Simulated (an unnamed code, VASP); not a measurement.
## Mg3ZnS4: VASP beside the unnamed code

```xyz
8
Lattice="3.6722 -5.2135 0.0000 3.6722 5.2135 0.0000 0.0000 0.0000 3.6761" Properties=species:S:1:pos:R:3 pbc="T T T"
Mg    1.8361    2.6067    1.8380
Mg    1.8361   -2.6067    1.8380
Mg    3.6722    0.0000    0.0000
Zn    0.0000    0.0000    0.0000
S     3.6722   -2.6076    0.0000
S     5.5542    0.0000    1.8380
S     1.7903    0.0000    1.8380
S     3.6722    2.6076    0.0000
```

Alike in both runs: task single point; functional PBE; k mesh 6 × 6 × 8; occupations gaussian, width 0.02 eV; no spin polarisation.

```csv
,VASP,unnamed code
version,VASP 6.6.1,unnamed code
potentials or method,"VASP PAW PBE potentials, release 64 (Mg, Zn, S)","scalar-relativistic, plane waves, PAW"
plane-wave cutoff (eV),520,420
valence electrons in the cell,42,66
```

```csv
,VASP,unnamed code,unnamed code less VASP
gap on the k mesh at the Fermi level (eV),1.23,1.24,+0.010
least direct gap on the mesh (eV),1.43,1.44,+0.010
pressure (GPa),-0.2,0.0,+0.20
rms of the force components (eV/Å),0.004,0.003,-0.0004
```

Atom by atom the forces differ by 0.007 eV/Å (rms over components). The functional is the same, so the differences come from potentials, cutoffs and numerics. VASP's potentials hold 42 valence electrons a cell and the unnamed code's 66, so a difference there can come from the potentials and not from the codes.

Run times:

- unnamed code: 73 s of wall time on 4 threads of an Intel Xeon Platinum 8259CL (Skylake/Cascade Lake), started by `dft run input.yaml --threads 4 --pin off --max-ram 8192MiB --backend cpu --events-out ev --progress --plain --runs-dir out`.

Each time is that of a single run on a host shared with other jobs, which can slow it. A run may also have computed things that aren't shown. The unnamed code was a development build. These times show the scale of the cost.
